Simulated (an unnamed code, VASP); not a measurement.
**Two plane-wave programs on CuH2**

```
Cu H
1.0
     3.18735    0.00000    0.00000
     0.00000    3.18735    0.00000
     0.00000    0.00000    2.79681
Cu H
1 2
Direct
  0.00000 0.00000 0.50000
  0.50000 0.00000 0.50000
  0.00000 0.50000 0.50000
```

Alike in both runs: functional PBE; k mesh 14 × 14 × 16; occupations gaussian, width 0.1 eV; no spin polarisation.

The unnamed code relaxed the structure, and its values are those at the end. VASP's run is a single point on that final structure, the one shown.

```csv
,VASP,unnamed code
version,VASP 6.6.1,unnamed code
potentials or method,"VASP PAW PBE potentials, release 64 (Cu, H)","scalar-relativistic, plane waves, PAW"
plane-wave cutoff (eV),520,420
valence electrons in the cell,13,21
```

```tsv
	VASP	unnamed code	unnamed code less VASP
gap on the k mesh at the Fermi level (eV)	none	none	-
pressure (GPa)	-0.1	0.0	+0.08
```

A gap of «none» marks a metal or a gap that the smearing closes. VASP's potentials hold 13 valence electrons a cell and the unnamed code's 21, so a difference there can come from the potentials and not from the codes.

Run times:

|  | unnamed code | VASP |
| --- | --- | --- |
| wall time | 23 s | not given |
| run on | 1 thread | 1 core |
| processor | Intel Xeon Platinum 8488C (Sapphire Rapids) | Intel Xeon 6975P-C (Granite Rapids) |
| launch command | `dft run input.yaml --threads 1 --pin off --max-ram 2560MiB --backend cpu --events-out ev --progress --plain --runs-dir out` | `mpirun -np 1 vasp_std > vasp.out` |

Each run was timed once on a host shared with other jobs, which can slow it. The unnamed code's time covers its whole relaxation, of 4 steps. The unnamed code was a development build.
